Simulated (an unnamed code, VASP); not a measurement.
## Two plane-wave programs on MoRu3W

```
Mo Ru W
1.0
     4.29145    0.00000    0.00000
     0.00000    4.29145    0.00000
     0.00000    0.00000    4.29145
Mo Ru W
1 3 1
Cartesian
  2.1457 2.1457 2.1457
  0.0000 2.1457 2.1457
  2.1457 0.0000 2.1457
  2.1457 2.1457 0.0000
  0.0000 0.0000 0.0000
```

Change from the starting cell: species swapped into the Sc3SnB type (Pm-3m, No. 221).

Alike in both runs: task relaxation of cell and atoms; functional PBE; k mesh 4 × 4 × 4; occupations gaussian, width 0.1 eV; no spin polarisation.

```csv
,VASP,unnamed code
version,VASP 6.6.1,unnamed code
potentials or method,"VASP PAW PBE potentials, release 64 (Mo_sv, Ru_pv, W_sv), cutoff 600 eV","scalar-relativistic, plane waves, PAW"
valence electrons in the cell,70,76
```

|  | VASP | unnamed code | unnamed code less VASP |
| --- | --- | --- | --- |
| gap on the k mesh at the Fermi level, each at its own relaxed structure (eV) | none | none | - |
| relaxed volume (Å³/atom) | 18.71 | 18.63 | -0.077 |
| relaxed cell length with the largest relative difference (Å) | 4.539 | 4.533 | -0.0063 |

A gap of «none» marks a metal or a gap that the smearing closes. VASP's potentials hold 70 valence electrons a cell and the unnamed code's 76, so a difference there can come from the potentials and not from the codes.

The k mesh is coarse, so the values compare programs but aren't converged. Neither program's run includes spin-orbit coupling. Noted on VASP's run: the volume moved by over 15 %.

Run times:

|  | VASP | unnamed code |
| --- | --- | --- |
| wall time | not given | 15 s |
| run on | 1 core | 1 thread |
| processor | Intel Xeon 8259CL | Intel Xeon at 2.7 GHz |
| launch command | `mpirun -np 1 vasp_std > vasp.out` | `dft run input.yaml --threads 1 --pin off --max-ram 2560MiB --backend cpu --events-out ev --progress --plain --runs-dir out` |

Each time is that of a single run on a shared host, so it is rough. The unnamed code's time covers its whole relaxation, of 5 steps. The unnamed code was a development build.
